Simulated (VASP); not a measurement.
# NiO in VASP: single point with PBE

Aim: the single point of NiO with PBE.

Everything below comes from runs of VASP 6.6.1. Logs are shortened: lines on timing, memory, paths and dates and some standing lists are left out, and cuts for length are marked.

## 1. The cell of the first run

The typed cell holds 2 atoms: a = 2.982 Å, b = 2.982 Å, c = 2.982 Å, α = 60.00°, β = 60.00°, γ = 60.00°.

## 2. Single point, PBE

Contents of INCAR:

```
  PREC = Accurate
  ENCUT = 520
  EDIFF = 1E-6
  ISMEAR = 0
  SIGMA = 0.05
  LREAL = F
  LASPH = T
  NELM = 60
  ALGO = Normal
  ISIF = 2
  LWAVE = F
  LCHARG = F
  GGA = PE
  NBANDS = 15
```

Contents of KPOINTS:

```
regular mesh
0
Gamma
  14 14 14
```

Contents of POSCAR:

```
NiO
1.0
    1.4909133174      0.8607792052      2.4344440826
   -1.4909133174      0.8607792052      2.4344440826
    0.0000000000     -1.7215584103      2.4344440826
Ni O
1 1
Direct
    1.0000000000      0.0000000000      0.0000000000
    0.5000000000      0.5000000000      0.5000000000
```

Potentials or basis: VASP PAW PBE potentials, release 64 (Ni, O).

On the command line:

```bash
$ cat potpaw_PBE.64/Ni/POTCAR potpaw_PBE.64/O/POTCAR > POTCAR
$ mpirun -np 1 vasp_std > vasp.out
```

OUTCAR:

```text
PREC = Accurate
   ENCUT = 520
   EDIFF = 1E-6
   ISMEAR = 0
   LREAL = F
   LASPH = T
   NELM = 60
   ISIF = 2
   GGA = PE

 ion  position               nearest neighbor table
   1  0.000  0.000  0.000-   2 2.11   2 2.11   2 2.11   2 2.11   2 2.11   2 2.11
   2  0.500  0.500  0.500-   1 2.11   1 2.11   1 2.11   1 2.11   1 2.11   1 2.11

  LATTYP: Found a trigonal (rhomboedric) cell.
 ALAT       =     2.9816574839
 COS(alpha) =     0.4999432679

  Lattice vectors:

 A1 = (   1.4909133174,   0.8607792052,   2.4344440826)
 A2 = (  -1.4909133174,   0.8607792052,   2.4344440826)
 A3 = (   0.0000000000,  -1.7215584103,   2.4344440826)

Analysis of symmetry for initial positions (statically):
=====================================================================
 Subroutine PRICEL returns:
 Original cell was already a primitive cell.

 Routine SETGRP: Setting up the symmetry group for a
 trigonal (rhombohedral) supercell.

 Subroutine GETGRP returns: Found 12 space group operations
 (whereof 12 operations were pure point group operations)
 out of a pool of 12 trial point group operations.

The static configuration has the point symmetry D_3d.

Analysis of symmetry for dynamics (positions and initial velocities):
=====================================================================
 Subroutine PRICEL returns:
 Original cell was already a primitive cell.

 Routine SETGRP: Setting up the symmetry group for a
 trigonal (rhombohedral) supercell.

 Subroutine GETGRP returns: Found 12 space group operations
 (whereof 12 operations were pure point group operations)
 out of a pool of 12 trial point group operations.

The dynamic configuration has the point symmetry D_3d.

 Subroutine INISYM returns: Found 12 space group operations
 (whereof 12 operations are pure point group operations),
 and found     1 'primitive' translations

----------------------------------------------------------------------------------------

                                     Primitive cell

  volume of cell :      18.7454

  direct lattice vectors                    reciprocal lattice vectors
     1.490913317  0.860779205  2.434444083     0.335364903  0.193623017  0.136923799
    -1.490913317  0.860779205  2.434444083    -0.335364903  0.193623017  0.136923799
     0.000000000 -1.721558410  2.434444083     0.000000000 -0.387246034  0.136923799

  length of vectors
     2.981657484  2.981657484  2.981657484     0.410740329  0.410740329  0.410740329

  position of ions in fractional coordinates (direct lattice)
     0.000000000  0.000000000  0.000000000
     0.500000000  0.500000000  0.500000000

  ion indices of the primitive-cell ions
   primitive index   ion index
                 1           1
                 2           2

----------------------------------------------------------------------------------------

 KPOINTS: regular mesh

Automatic generation of k-mesh.
 Grid dimensions read from file:
 generate k-points for:   14   14   14

 Generating k-lattice:

  Cartesian coordinates                     Fractional coordinates (reciprocal lattice)
     0.023954636  0.013830215  0.009780271     0.071428571 -0.000000000  0.000000000
    -0.023954636  0.013830215  0.009780271    -0.000000000  0.071428571  0.000000000
     0.000000000 -0.027660431  0.009780271     0.000000000  0.000000000  0.071428571

  Length of vectors
     0.029338595  0.029338595  0.029338595

  Shift w.r.t. Gamma in fractional coordinates (k-lattice)
     0.000000000  0.000000000  0.000000000

 Subroutine IBZKPT returns following result:
 ===========================================

 Found    288 irreducible k-points:

 Following reciprocal coordinates:
            Coordinates               Weight
  0.000000  0.000000  0.000000      1.000000
  0.071429  0.000000  0.000000      6.000000
  0.142857  0.000000  0.000000      6.000000
  0.214286  0.000000  0.000000      6.000000
  0.285714  0.000000  0.000000      6.000000
  0.357143  0.000000  0.000000      6.000000
[... 16 lines left out ...]
  0.214286  0.142857  0.000000     12.000000
  0.285714  0.142857  0.000000     12.000000
 [... further k-points ...]
   k-points           NKPTS =    288   k-points in BZ     NKDIM =    288   number of bands    NBANDS=     15
   number of dos      NEDOS =    301   number of ions     NIONS =      2
   total plane-waves  NPLWV =  13824
   dimension x,y,z NGX =    24 NGY =   24 NGZ =   24
   dimension x,y,z NGXF=    48 NGYF=   48 NGZF=   48
   ions per type =               1   1
   NGX,Y,Z   is equivalent  to a cutoff of  13.38, 13.38, 13.38 a.u.
   NGXF,Y,Z  is equivalent  to a cutoff of  26.76, 26.76, 26.76 a.u.
 SYSTEM =  unknown system
   PREC   = accura    normal or accurate (medium, high low for compatibility)
   ISTART =      0    job   : 0-new  1-cont  2-samecut
   ICHARG =      2    charge: 1-file 2-atom 10-const
   ISPIN  =      1    spin polarized calculation?
   LNONCOLLINEAR =      F non collinear calculations
   LSORBIT =      F    spin-orbit coupling
   LASPH  =      T    aspherical Exc in radial PAW
   ENCUT  =  520.0 eV  38.22 Ry    6.18 a.u.   5.54  5.54  5.54*2*pi/ulx,y,z
   NELM   =     60;   NELMIN=  2; NELMDL= -5     # of ELM steps
   EDIFF  = 0.1E-05   stopping-criterion for ELM
   LREAL  =      F    real-space projection
   EDIFFG = 0.1E-04   stopping-criterion for IOM
   NSW    =      0    number of steps for IOM
   IBRION =     -1    ionic relax: 0-MD 1-quasi-New 2-CG
   NFREE  =      0    steps in history (QN), initial steepest desc. (CG)
   ISIF   =      2    stress and relaxation
   ISYM   =      2    0-nonsym 1-usesym 2-fastsym
   POTIM  = 0.5000    time-step for ionic-motion
   TEBEG  =    0.0;   TEEND  =   0.0 temperature during run
   PSTRESS=    0.0 pullay stress
   NELECT =      16.0000    total number of electrons
   NUPDOWN=      -1.0000    fix difference up-down
   EMIN   =  10.00;   EMAX   =-10.00  energy-range for DOS
   EFERMI =   0.00;   METHOD = LEGACY
   ISMEAR =     0;   SIGMA  =   0.05  broadening in eV -4-tet -1-fermi 0-gaus
   EFERMI_NEDOS =   21; number of points for ismear=-14 and -15
   IALGO  =     38    algorithm
   IMIX   =      4    mixing-type and parameters
     AMIX     =   0.40;   BMIX     =  1.00
     AMIX_MAG =   1.60;   BMIX_MAG =  1.00
  volume/ion in A,a.u.               =       9.37        63.25
  Fermi-wavevector in a.u.,A,eV,Ry     =   1.552922  2.934598 32.811374  2.411568
  Thomas-Fermi vector in A             =   2.657228
   LORBIT       =      0    0 simple, 1 ext, 2 COOP (PROOUT), +10 PAW based schemes
   GGA     = PE    functional components
   LHFCALC =     F    Hartree Fock is set to
   AEXX    =    0.0000 exact exchange contribution
   IVDW    =     0    specifies the selected vdW correction
   LEPSILON=     F    determine dielectric tensor
   LRPA    =     F    only Hartree local field effects (RPA)
 non-spin polarized calculation
 Gauss-broadening in eV      SIGMA  =   0.05
  energy-cutoff  :      520.00
  volume of cell :       18.75
 maximum number of plane-waves:       531
 NGX is ok and might be reduce to    24
   NGX = 11   NGY = 11   NGZ = 11

 number of electron      16.0000014 magnetization

 Free energy of the ion-electron system (eV)
  ---------------------------------------------------
  ext. energy  EPLUGINS =         0.00000000
  ---------------------------------------------------
  free energy    TOTEN  =       -11.36259073 eV

  energy without entropy =      -11.35947436  energy(sigma->0) =      -11.36103255

 E-fermi :   7.3976     XC(G=0): -12.5175

 val. band max:        7.3889740025   @ k =  -0.3571   0.5000   0.3571
 cond. band min:       7.4015180540   @ k =  -0.2143   0.0714   0.0714
 fundamental gap:      0.0125440516
 Fermi energy:         7.3976261136

 k-point     1 :       0.0000    0.0000    0.0000
  band No.  band energies     occupation
      1     -12.7360      2.00000
      2       4.4531      2.00000
      3       4.4531      2.00000
      4       4.4536      2.00000
      5       5.6722      2.00000
      6       5.6722      2.00000
      7       5.6725      2.00000
      8       5.9749      2.00000
      9       5.9749      2.00000
     10       8.9428      0.00000
     11      25.2134      0.00000
     12      26.3420      0.00000
     13      26.3420      0.00000
     14      26.3444      0.00000
     15      29.5599      0.00000

 k-point     2 :       0.0714    0.0000    0.0000
  band No.  band energies     occupation
      1     -12.6819      2.00000
      2       3.9982      2.00000
      3       4.1980      2.00000
      4       4.1984      2.00000
      5       5.7250      2.00000
      6       5.7253      2.00000
      7       5.7925      2.00000
      8       6.2336      2.00000
      9       6.2337      2.00000
     10       9.3053      0.00000
     11      23.9195      0.00000
     12      26.1537      0.00000
     13      26.1557      0.00000
     14      27.0014      0.00000
     15      29.1529      0.00000

 k-point     3 :       0.1429    0.0000    0.0000
  band No.  band energies     occupation
      1     -12.5261      2.00000
      2       3.0598      2.00000
      3       3.7118      2.00000
      4       3.7123      2.00000
      5       5.8323      2.00000
      6       5.8326      2.00000
      7       5.9645      2.00000
      8       6.7734      2.00000
      9       6.7734      2.00000
     10      10.1548      0.00000
     11      22.0990      0.00000
     12      25.4364      0.00000
     13      25.4381      0.00000
     14      27.3822      0.00000
     15      28.8803      0.00000
[... 343 lines left out ...]
 k-point    23 :       0.2143    0.1429    0.0000
  band No.  band energies     occupation
      1     -12.2987      2.00000
      2       1.9849      2.00000
      3       3.5603      2.00000
      4       3.6485      2.00000
      5       5.5039      2.00000
      6       6.1060      2.00000
      7       6.3667      2.00000
      8       6.5385      2.00000
      9       7.1300      2.00000
     10      11.4929      0.00000
     11      21.4726      0.00000
     12      22.9561      0.00000
     13      24.2480      0.00000
     14      25.1364      0.00000
     15      31.2878      0.00000

 k-point    24 :       0.2857    0.1429    0.0000
  band No.  band energies     occupation
      1     -12.0714      2.00000
      2       1.3701      2.00000
      3       3.0186      2.00000
      4       3.2580      2.00000
      5       5.6300      2.00000
      6       6.2439      2.00000
      7       6.4824      2.00000
      8       6.9590      2.00000
      9       7.5724      0.00000
     10      12.3474      0.00000
     11      19.9668      0.00000
     12      21.8208      0.00000
     13      23.6240      0.00000
     14      25.9491      0.00000
     15      31.4957      0.00000

 [... further k-points ...]
[... 5 lines left out ...]
  --------------------------------------------------------------------------------------
  -------------------------------------------------------------------------------------
  Total       -0.8786101     -0.8786101     -0.8776875      0.0000000     -0.0000000      0.0000000
  in kB      -75.0950901    -75.0950901    -75.0162391      0.0000000     -0.0000000      0.0000000
  external PRESSURE =     -75.0688064 kB  Pullay stress =       0.0000000 kB

 VOLUME and BASIS-vectors are now :
 -----------------------------------------------------------------------------
  energy-cutoff  :      520.00
  volume of cell :       18.75
      direct lattice vectors                 reciprocal lattice vectors
     1.490913317  0.860779205  2.434444083     0.335364903  0.193623017  0.136923799
    -1.490913317  0.860779205  2.434444083    -0.335364903  0.193623017  0.136923799
     0.000000000 -1.721558410  2.434444083     0.000000000 -0.387246034  0.136923799

 POSITION                                       TOTAL-FORCE (eV/Angst)
 -----------------------------------------------------------------------------------
      0.00000      0.00000      0.00000         0.000000      0.000000     -0.000000
      0.00000      0.00000      3.65167        -0.000000      0.000000      0.000000
 -----------------------------------------------------------------------------------
    total drift:                               -0.000000      0.000000     -0.000000

  FREE ENERGIE OF THE ION-ELECTRON SYSTEM (eV)
  ---------------------------------------------------
  free  energy   TOTEN  =       -11.3625907327 eV

  energy  without entropy=      -11.3594743626  energy(sigma->0) =      -11.36103255
```

It took 24 s on 1 thread of Intel Xeon 6975P-C (Granite Rapids), shared host; peak memory 0.2 GiB.

What came out:

| Quantity | Value |
| --- | --- |
| Free energy | -11.3626 eV |
| Pressure | -7.5 GPa |
| Band gap on the k mesh | zero (band 8 reaches 8.68 eV, above the bottom of band 9 at 5.97 eV) |

Levels at points of the mesh, in eV from the Fermi level:
```csv
k point,band 5,band 6,band 7,band 8,band 9,band 10,band 11,band 12
"(0.00, 0.00, 0.00)",-1.73,-1.73,-1.73,-1.42,-1.42,1.55,17.82,18.94
"(0.50, 0.00, 0.00)",-0.95,-0.95,-0.60,1.28,1.28,5.67,9.85,14.09
"(0.50, 0.50, 0.00)",-2.64,-1.05,-0.70,-0.70,-0.59,6.32,10.42,12.42
"(0.50, 0.50, 0.50)",-0.95,-0.95,-0.60,1.28,1.28,5.67,9.85,14.09
```

Caveat: the run has no spin polarisation; semilocal functionals often make such compounds metallic where correlation or magnetic order opens a gap, which also shifts bond lengths. Spin polarisation is off, so any magnetic state and its effect on volume and gap are missing.
